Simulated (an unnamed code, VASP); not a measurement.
## One calculation of Hg, two programs

```
Hg
1.0
     2.99292    0.00000    0.50309
     0.00000    5.48733    0.00000
    -1.04500    0.00000    2.84928
Hg
2
Cartesian
  1.4603 1.3718 2.5152
  0.4876 4.1155 0.8372
```

Alike in both runs: task single point; functional HSE06; k mesh 6 × 4 × 6; occupations fermi-dirac, width 0.02 eV; no spin polarisation.

|  | VASP | unnamed code |
| --- | --- | --- |
| version | VASP 6.6.1 | unnamed code |
| potentials or method | VASP PAW PBE potentials, release 64 (Hg) | plane waves, PAW |
| plane-wave cutoff (eV) | 520 | 420 |
| valence electrons in the cell | 24 | 40 |

The unnamed code gave:

* pressure (GPa): 0.9
* traceless stress, the component that is largest in VASP (GPa): 1.10

Q: Estimate VASP's values.

A: Pressure (GPa): 1.2; traceless stress, the component that is largest in VASP (GPa): 0.97.

The functional is the same, so the differences come from potentials, cutoffs and numerics. VASP's potentials hold 24 valence electrons a cell and the unnamed code's 40, so a difference there can come from the potentials and not from the codes. The unnamed code's warnings: filled band counts differ across k points, stress exchange threshold loose, stress scf threshold loose.

Spin-orbit coupling is off throughout.

Cost of the runs:

|  | VASP | unnamed code |
| --- | --- | --- |
| wall time | not given | 43 s |
| run on | 4 cores (one MPI rank each) | 2 threads |
| processor | Intel Xeon Platinum 8375C (Ice Lake) | Arm Neoverse V1 |
| launch command | `mpirun -np 4 vasp_std > vasp.out` | `dft run input.yaml --threads 2 --pin off --max-ram 2211MiB --backend cpu --events-out ev --progress --plain --runs-dir out` |

Each time is that of a single run on a host shared with other jobs, which can slow it. A run may also have computed things that aren't shown. The unnamed code was a development build. These times show the scale of the cost.
